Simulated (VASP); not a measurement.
## PtSe2: single point with PBE+D3(BJ)

The system is PtSe2, a slab with vacuum.

```
CELL_PARAMETERS angstrom
3.56592 0.00000 0.00000
-1.78296 3.08818 0.00000
0.00000 0.00000 23.52926
ATOMIC_POSITIONS crystal
Pt 0.00000 0.00000 0.25652
Pt 0.00000 0.50000 0.48632
Se 0.33333 0.66667 0.31968
Se 0.33333 0.66667 0.19125
Se 0.33333 0.16667 0.55157
Se 0.33333 0.16667 0.42316
```

| Item | Value |
| --- | --- |
| Program | VASP 6.6.1 |
| Task | single point |
| Functional | PBE |
| Dispersion | D3(BJ) |
| Potentials or basis | VASP PAW PBE potentials, release 64 (Pt, Se) |
| Cutoff | 400 eV |
| k mesh | 9 × 9 × 1 |
| Occupations | gaussian, width 0.1 eV |
| Spin | collinear spin |
| Starting moments | [0.5, 1.0, 0.5, -2.0, 1.0, 2.0] μB |

```json
{"Largest force": "0.102 eV/Å", "Band gap on the k mesh": "zero (filled and empty bands overlap)", "Net moment": "0.00 μB per cell", "Valence electrons inside the program's atomic spheres": "Pt 9.32; Se 3.74, 3.72 (each value once)", "Dispersion energy per atom": "-0.394 eV"}
```

Forces in eV/Å, atoms in the order of the input:
```
Pt  -0.089 -0.051 -0.003
Pt  -0.089 -0.051  0.002
Se   0.071  0.041  0.007
Se   0.017  0.010  0.000
Se   0.017  0.010  0.003
Se   0.071  0.041 -0.009
```

Levels at points of the mesh, in eV from the Fermi level:
Spin up:
| k point | band 18 | band 19 | band 20 | band 21 | band 22 | band 23 | band 24 | band 25 | band 26 | band 27 |
| --- | --- | --- | --- | --- | --- | --- | --- | --- | --- | --- |
| (0.00, 0.00, 0.00) | -0.38 | -0.12 | 0.38 | 0.68 | 0.73 | 0.76 | 0.78 | 0.92 | 1.28 | 2.84 |
Spin down:
```csv
k point,band 18,band 19,band 20,band 21,band 22,band 23,band 24,band 25,band 26,band 27
"(0.00, 0.00, 0.00)",-0.38,-0.12,0.38,0.68,0.73,0.76,0.78,0.92,1.28,2.84
```

It took 14 min on 1 thread of AMD EPYC 7R43 64-Core Processor (Zen 3), with other jobs on the host, peak memory 0.48 GiB.

Caveat: spin-orbit coupling is left out, which moves the levels of the heavy elements.
